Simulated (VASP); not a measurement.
Crystal: Al2O3.

```
Al O
1.0
     3.01748    0.00000    0.00000
    -1.50874    2.61322    0.00000
     0.00000    0.00000    7.57464
Al O
2 3
Cartesian
  0.0000 0.0000 2.1054
  0.0000 0.0000 5.4693
  0.0000 1.7421 1.5108
  1.5087 0.8711 6.0638
  0.0000 0.0000 3.7873
```

```yaml
Program: VASP 6.6.1
Task: relaxation of cell and atoms
Functional: PBEsol
Potentials_or_basis: VASP PAW PBE potentials, release 64 (Al, O)
Cutoff: 600 eV
k_mesh: 12 × 12 × 4
Occupations: gaussian, width 0.01 eV
Spin: no spin polarisation
```

At the start: pressure -3.7 GPa; volume 11.95 Å³/atom.

Q: How do energy, volume and symmetry change on relaxing?

A: Over 26 steps the energy falls by 3.7 meV/atom and the volume is 11.91 Å³/atom (-0.3 %); space group P-3m1 (No. 164, to 0.1 Å) before and after.

The path:
| step | energy change (eV) | largest force (eV/Å) | pressure (GPa) | volume (Å³) |
| --- | --- | --- | --- | --- |
| 1 | 0.0000 | 0.1892 | -3.70 | 59.73 |
| 2 | -0.0040 | 0.2141 | 3.60 | 57.38 |
| 3 | -0.0166 | 0.0657 | 0.06 | 58.45 |
| 4 | -0.0161 | 0.2622 | -0.04 | 58.39 |
| 5 | -0.0172 | 0.0715 | 0.01 | 58.43 |
| 6 | -0.0175 | 0.0160 | 0.03 | 58.42 |
| 7 | -0.0175 | 0.0187 | 0.03 | 58.42 |
| 8 | -0.0176 | 0.0180 | 0.04 | 58.43 |
| 9 | -0.0177 | 0.0170 | 0.06 | 58.48 |
| 10 | -0.0178 | 0.0146 | 0.09 | 58.56 |
| 11 | -0.0181 | 0.0423 | 0.16 | 58.73 |
| 12 | -0.0182 | 0.0997 | 0.31 | 59.07 |
| 13 | -0.0182 | 0.0995 | 0.36 | 59.08 |
| 14 | -0.0182 | 0.0961 | 0.35 | 59.09 |
| 15 | -0.0183 | 0.0908 | 0.34 | 59.11 |
| 16 | -0.0184 | 0.0801 | 0.32 | 59.15 |
| 17 | -0.0185 | 0.0589 | 0.28 | 59.24 |
| 18 | -0.0186 | 0.0180 | 0.18 | 59.41 |
| 19 | -0.0186 | 0.0226 | 0.18 | 59.47 |
| 20 | -0.0186 | 0.0292 | 0.11 | 59.60 |
| 21 | -0.0186 | 0.0254 | 0.15 | 59.52 |
| 22 | -0.0186 | 0.0246 | 0.15 | 59.50 |
| 23 | -0.0186 | 0.0215 | 0.13 | 59.51 |
| 24 | -0.0187 | 0.0123 | 0.05 | 59.53 |
| 25 | -0.0187 | 0.0064 | -0.10 | 59.57 |
| 26 | -0.0187 | 0.0035 | -0.02 | 59.55 |

Final structure:
```
CELL_PARAMETERS angstrom
2.98880 0.00000 0.00000
-1.49440 2.58838 0.00000
0.00000 0.00000 7.69721
ATOMIC_POSITIONS crystal
Al 0.00000 0.00000 0.28259
Al 0.00000 0.00000 0.71741
O 0.33333 0.66667 0.20556
O 0.66667 0.33333 0.79444
O 0.00000 0.00000 0.50000
```

Caveat: the PAW data sets were made with another functional, which shifts forces and pressure a little.

Time and hardware: a run of the PBEsol cell relaxation behind this (5 atoms in its input) took 9.8 min of wall time on one MPI rank of Intel Xeon Platinum 8259CL (Skylake/Cascade Lake). Launch command: `mpirun -np 1 vasp_std > vasp.out`. The host was shared, so the time is rough.
